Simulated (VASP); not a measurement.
# ZnSe (P1) in VASP: single point with PBEsol

Aim: the single point of ZnSe with PBEsol.

Everything below comes from runs of VASP 6.6.1. Logs are shortened: lines on timing, memory, paths and dates and some standing lists are left out, and cuts for length are marked.

## Step 1: The cell of the first run

The typed cell holds 16 atoms: a = 8.015 Å, b = 8.015 Å, c = 8.015 Å, α = 60.00°, β = 60.00°, γ = 60.00°.

## Step 2: Single point, PBEsol

Input file INCAR:

```
SYSTEM = ZnSe
ALGO = Normal ; EDIFF = 1E-6
ENCUT = 400 ; GGA = PS
GGA_COMPAT = .FALSE. ; ISIF = 2
ISMEAR = -1 ; ISYM = -1
LASPH = .TRUE. ; LCHARG = .FALSE.
LREAL = Auto ; LWAVE = .FALSE.
NBANDS = 86 ; NELM = 120
PREC = Accurate ; SIGMA = 0.02
```

Input file KPOINTS:

```
explicit points
4
Reciprocal
  0.25000000   0.25000000   0.25000000 2
  0.25000000   0.25000000   0.75000000 2
  0.25000000   0.75000000   0.25000000 2
  0.25000000   0.75000000   0.75000000 2
```

Input file POSCAR:

```
ZnSe
1.0
   -5.6676000000     -5.6676000000      0.0000000000
    0.0000000000     -5.6676000000      5.6676000000
   -5.6676000000      0.0000000000      5.6676000000
Zn Se
8 8
Direct
    0.4983324511     -0.0068589879      0.0035254782
    0.0037534406      0.0064125909     -0.0153054203
    0.5045606606      0.4857152940     -0.0129658056
    0.0055416755      0.4991562566      0.0010858212
    0.5019486202     -0.0050843391      0.5181575976
   -0.0088098137     -0.0082901934      0.4949351577
    0.5162259157      0.5067425365      0.4969459736
    0.0043709860      0.5002560167      0.4934536665
    0.3671632613      0.3675062637      0.3878018032
    0.8843273167      0.3733930588      0.3731721540
    0.3803903769      0.8634830440      0.3818287282
    0.8647392194      0.8880273837      0.3827463124
    0.3693288164      0.3720419578      0.8665128097
    0.8740330122      0.3871729656      0.8684920425
    0.3719003635      0.8740180147      0.8856760357
    0.8698930764      0.8735337709      0.8815357471
```

Potentials or basis: VASP PAW PBE potentials, release 64 (Zn, Se).

Launch:

```console
$ cat potpaw_PBE.64/Zn/POTCAR potpaw_PBE.64/Se/POTCAR > POTCAR
$ mpirun -np 1 vasp_std > vasp.out
```

OUTCAR:

```text
SYSTEM = ZnSe
   EDIFF = 1E-6
   ENCUT = 400
   GGA = PS
   ISIF = 2
   ISMEAR = -1
   ISYM = -1
   LASPH = .TRUE.
   LREAL = Auto
   NELM = 120
   PREC = Accurate

 ion  position               nearest neighbor table
   1  0.498  0.993  0.004-  15 2.38  16 2.43  11 2.48  13 2.48
   2  0.004  0.006  0.985-  15 2.41  16 2.42  14 2.49  12 2.61
   3  0.505  0.486  0.987-  13 2.42  14 2.43  15 2.55   9 2.63
   4  0.006  0.499  0.001-  13 2.38  10 2.44  16 2.45  14 2.46
   5  0.502  0.995  0.518-  12 2.38  15 2.41   9 2.44  11 2.55
   6  0.991  0.992  0.495-  12 2.24  10 2.51  16 2.53  11 2.55
[... 8 lines left out ...]
  15  0.372  0.874  0.886-   1 2.38   5 2.41   2 2.41   3 2.55
  16  0.870  0.874  0.882-   2 2.42   1 2.43   4 2.45   6 2.53

IMPORTANT INFORMATION: All symmetrisations will be switched off!
NOSYMM: (Re-)initialisation of all symmetry stuff for point group C_1.

----------------------------------------------------------------------------------------

                                     Primitive cell

  volume of cell :     364.1058

  direct lattice vectors                    reciprocal lattice vectors
    -5.667600000 -5.667600000  0.000000000    -0.088220764 -0.088220764 -0.088220764
     0.000000000 -5.667600000  5.667600000     0.088220764 -0.088220764  0.088220764
    -5.667600000  0.000000000  5.667600000    -0.088220764  0.088220764  0.088220764

  length of vectors
     8.015196786  8.015196786  8.015196786     0.152802845  0.152802845  0.152802845

  position of ions in fractional coordinates (direct lattice)
     0.498332451  0.993141012  0.003525478
     0.003753441  0.006412591  0.984694580
     0.504560661  0.485715294  0.987034194
     0.005541675  0.499156257  0.001085821
     0.501948620  0.994915661  0.518157598
     0.991190186  0.991709807  0.494935158
[... 8 lines left out ...]
     0.371900364  0.874018015  0.885676036
     0.869893076  0.873533771  0.881535747

  ion indices of the primitive-cell ions
   primitive index   ion index
                 1           1
                 2           2
                 3           3
                 4           4
                 5           5
                 6           6
[... 8 lines left out ...]
                15          15
                16          16

----------------------------------------------------------------------------------------

 KPOINTS: explicit points

Read explicit list of k-points.

 Found      4 k-points:

 Following reciprocal coordinates:
            Coordinates               Weight
  0.250000  0.250000  0.250000      0.250000
  0.250000  0.250000  0.750000      0.250000
  0.250000  0.750000  0.250000      0.250000
  0.250000  0.750000  0.750000      0.250000
   k-points           NKPTS =      4   k-points in BZ     NKDIM =      4   number of bands    NBANDS=     86
   number of dos      NEDOS =    301   number of ions     NIONS =     16
   total plane-waves  NPLWV = 157464
   dimension x,y,z NGX =    54 NGY =   54 NGZ =   54
   dimension x,y,z NGXF=   108 NGYF=  108 NGZF=  108
   ions per type =               8   8
   NGX,Y,Z   is equivalent  to a cutoff of  11.20, 11.20, 11.20 a.u.
   NGXF,Y,Z  is equivalent  to a cutoff of  22.40, 22.40, 22.40 a.u.
 SYSTEM =  ZnSe
   PREC   = accura    normal or accurate (medium, high low for compatibility)
   ISTART =      0    job   : 0-new  1-cont  2-samecut
   ICHARG =      2    charge: 1-file 2-atom 10-const
   ISPIN  =      1    spin polarized calculation?
   LNONCOLLINEAR =      F non collinear calculations
   LSORBIT =      F    spin-orbit coupling
   LASPH  =      T    aspherical Exc in radial PAW
   ENCUT  =  400.0 eV  29.40 Ry    5.42 a.u.  13.07 13.07 13.07*2*pi/ulx,y,z
   NELM   =    120;   NELMIN=  2; NELMDL= -5     # of ELM steps
   EDIFF  = 0.1E-05   stopping-criterion for ELM
   LREAL  =      T    real-space projection
   EDIFFG = 0.1E-04   stopping-criterion for IOM
   NSW    =      0    number of steps for IOM
   IBRION =     -1    ionic relax: 0-MD 1-quasi-New 2-CG
   NFREE  =      0    steps in history (QN), initial steepest desc. (CG)
   ISIF   =      2    stress and relaxation
   ISYM   =     -1    0-nonsym 1-usesym 2-fastsym
   POTIM  = 0.5000    time-step for ionic-motion
   TEBEG  =    0.0;   TEEND  =   0.0 temperature during run
   PSTRESS=    0.0 pullay stress
   NELECT =     144.0000    total number of electrons
   NUPDOWN=      -1.0000    fix difference up-down
   EMIN   =  10.00;   EMAX   =-10.00  energy-range for DOS
   EFERMI =   0.00;   METHOD = LEGACY
   ISMEAR =    -1;   SIGMA  =   0.02  broadening in eV -4-tet -1-fermi 0-gaus
   EFERMI_NEDOS =   21; number of points for ismear=-14 and -15
   IALGO  =     38    algorithm
   IMIX   =      4    mixing-type and parameters
     AMIX     =   0.40;   BMIX     =  1.00
     AMIX_MAG =   1.60;   BMIX_MAG =  1.00
  volume/ion in A,a.u.               =      22.76       153.57
  Fermi-wavevector in a.u.,A,eV,Ry     =   1.201673  2.270834 19.647073  1.444019
  Thomas-Fermi vector in A             =   2.337476
   LORBIT       =      0    0 simple, 1 ext, 2 COOP (PROOUT), +10 PAW based schemes
   GGA     = PS    functional components
   LHFCALC =     F    Hartree Fock is set to
   AEXX    =    0.0000 exact exchange contribution
   IVDW    =     0    specifies the selected vdW correction
   LEPSILON=     F    determine dielectric tensor
   LRPA    =     F    only Hartree local field effects (RPA)
 non-spin polarized calculation
  energy-cutoff  :      400.00
  volume of cell :      364.11
 maximum number of plane-waves:      6630
 NGX is ok and might be reduce to    54
   NGX = 27   NGY = 27   NGZ = 27

 number of electron     144.0000046 magnetization

 Free energy of the ion-electron system (eV)
  ---------------------------------------------------
  ext. energy  EPLUGINS =         0.00000000
  ---------------------------------------------------
  free energy    TOTEN  =       -53.64547983 eV

  energy without entropy =      -53.64547983  energy(sigma->0) =      -53.64547983

 E-fermi :   1.8795     XC(G=0):  -9.5254

 val. band max:        1.4102822357   @ k =   0.2500   0.2500   0.2500
 cond. band min:       3.6455241357   @ k =   0.2500   0.2500   0.2500
 fundamental gap:      2.2352419000
 Fermi energy:         1.8795058460

 k-point     1 :       0.2500    0.2500    0.2500
  band No.  band energies     occupation
      1     -11.7465      2.00000
      2     -11.2335      2.00000
      3     -11.1153      2.00000
      4     -10.9646      2.00000
      5     -10.9330      2.00000
      6     -10.9070      2.00000
[... 76 lines left out ...]
     83       5.5851      0.00000
     84       7.0987      0.00000

 k-point     2 :       0.2500    0.2500    0.7500
  band No.  band energies     occupation
      1     -11.5201      2.00000
      2     -11.3402      2.00000
      3     -11.1463      2.00000
      4     -11.0875      2.00000
      5     -10.9801      2.00000
      6     -10.8610      2.00000
[... 76 lines left out ...]
     83       6.7193      0.00000
     84       6.8591      0.00000

 k-point     3 :       0.2500    0.7500    0.2500
  band No.  band energies     occupation
      1     -11.5262      2.00000
      2     -11.3396      2.00000
      3     -11.1325      2.00000
      4     -11.0883      2.00000
      5     -10.9211      2.00000
      6     -10.8822      2.00000
[... 76 lines left out ...]
     83       6.7564      0.00000
     84       6.9272      0.00000

 k-point     4 :       0.2500    0.7500    0.7500
  band No.  band energies     occupation
      1     -11.5112      2.00000
      2     -11.3414      2.00000
      3     -11.1504      2.00000
      4     -11.0850      2.00000
      5     -10.9795      2.00000
      6     -10.8609      2.00000
[... 76 lines left out ...]
     83       6.8024      0.00000
     84       6.8268      0.00000
 [bands above 84 left out]

------------------------ aborting loop because EDIFF is reached ----------------------------------------

  FORCE on cell =-STRESS in cart. coord.  units (eV):
  Direction    XX          YY          ZZ          XY          YZ          ZX
  --------------------------------------------------------------------------------------
  -------------------------------------------------------------------------------------
  Total       -1.0801515     -1.1507874     -1.3847732      1.4525953      0.4904005      0.9151992
  in kB       -4.7529986     -5.0638182     -6.0934277      6.3918657      2.1579130      4.0271576
  external PRESSURE =      -5.3034148 kB  Pullay stress =       0.0000000 kB

 VOLUME and BASIS-vectors are now :
 -----------------------------------------------------------------------------
  energy-cutoff  :      400.00
  volume of cell :      364.11
      direct lattice vectors                 reciprocal lattice vectors
    -5.667600000 -5.667600000  0.000000000    -0.088220764 -0.088220764 -0.088220764
     0.000000000 -5.667600000  5.667600000     0.088220764 -0.088220764  0.088220764
    -5.667600000  0.000000000  5.667600000    -0.088220764  0.088220764  0.088220764

 POSITION                                       TOTAL-FORCE (eV/Angst)
 -----------------------------------------------------------------------------------
     -2.84433     -8.45308      5.64871        -0.262820     -0.094673      0.340641
     -5.60213     -0.05762      5.61720        -0.008725      0.132767      0.485490
     -8.45376     -5.61249      8.34696        -0.260461      0.162290      0.660524
     -0.03756     -2.86043      2.83517         0.327004      0.187576      0.182196
     -5.78155     -8.48363      8.57549         0.631681      0.238588     -0.013128
     -8.42276    -11.23828      8.42571        -1.190213     -0.937943      0.828780
[... 8 lines left out ...]
     -7.12744     -7.06137      9.97324        -0.073886      0.536917     -0.439404
     -9.92640     -9.88105      9.94703         0.110698     -0.309674     -0.191913
 -----------------------------------------------------------------------------------
    total drift:                               -0.007480     -0.005919     -0.011006

  FREE ENERGIE OF THE ION-ELECTRON SYSTEM (eV)
  ---------------------------------------------------
  free  energy   TOTEN  =       -53.6454798327 eV

  energy  without entropy=      -53.6454798327  energy(sigma->0) =      -53.64547983
```

Wall time 2.1 min (1 thread of AMD EPYC 9R45 (Zen 5), shared host); peak memory 0.35 GiB.

Results:

| Property | Result |
| --- | --- |
| Free energy | -53.6455 eV |
| Pressure | -0.5 GPa |
| Largest force | 1.849 eV/Å |
| Band gap on the k mesh | 2.24 eV |

Forces in eV/Å, atoms in the order of the input:
```
Zn  -0.263 -0.095  0.341
Zn  -0.009  0.133  0.485
Zn  -0.260  0.162  0.661
Zn   0.327  0.188  0.182
Zn   0.632  0.239 -0.013
Zn  -1.190 -0.938  0.829
Zn   0.255  0.641 -0.592
Zn   0.059 -0.124  0.415
Se  -0.033 -0.953 -0.383
Se  -0.043  0.246 -0.193
Se   0.507 -0.427  0.764
Se   0.695  0.539 -1.626
Se  -0.540 -0.138 -0.082
Se  -0.172  0.300 -0.156
Se  -0.074  0.537 -0.439
Se   0.111 -0.310 -0.192
```

Caveat: the atoms stand as in a frame of molecular dynamics; the PAW data sets were made with another functional, which shifts forces and pressure a little; a shifted mesh leaves out Γ, where band edges can lie. A k mesh can miss the band edges.
